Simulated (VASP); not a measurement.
Runs of VASP 6.6.1 on CaF2. The structure is that of space group Fm-3m (No. 225), or close to it. The cells are those of the table. 

| cell | gap on the mesh (eV) | pressure (GPa) |
| --- | --- | --- |
| a = 3.862 Å, angles 60.0°, 3 atoms | (b) | -1.7 |
| a = 3.960, b = 3.960, c = 3.862 Å, angles 60.8, 60.8, 58.4°, 3 atoms | (a) | -5.1 |
| a = 3.895, b = 3.895, c = 3.862 Å, angles 60.3, 60.3, 59.5°, 3 atoms | 6.96 | -2.9 |
| a = 3.830, b = 3.830, c = 3.862 Å, angles 59.7, 59.7, 60.6°, 3 atoms | 7.12 | -0.3 |
| a = 3.927, b = 3.927, c = 3.862 Å, angles 60.5, 60.5, 58.9°, 3 atoms | 6.83 | -4.1 |

Alike in all rows: task single point; level PBEsol; potentials or basis VASP PAW PBE potentials, release 64 (Ca_sv, F); no spin polarisation; k mesh 6 × 6 × 6; cutoff (eV) 600; smearing gaussian 0.05 eV.

Task: Estimate the missing entries.

Result: (a) 6.68; (b) 7.09.

Caveats: the PAW data sets were made with another functional, which shifts forces and pressure a little; the stress differs along the axes, from -9 to -3 GPa (at least some runs); the cell stands under tension (at least some runs).

A k mesh can miss the band edges.

Time and hardware: 5 timed runs behind this (PBEsol single point; inputs of 3 atoms) needed 21 to 30 s of wall time each (median 28 s), on one MPI rank of Intel Xeon Platinum 8259CL (Skylake/Cascade Lake). Launch command: `mpirun -np 1 vasp_std > vasp.out`. The hosts were shared with other jobs.
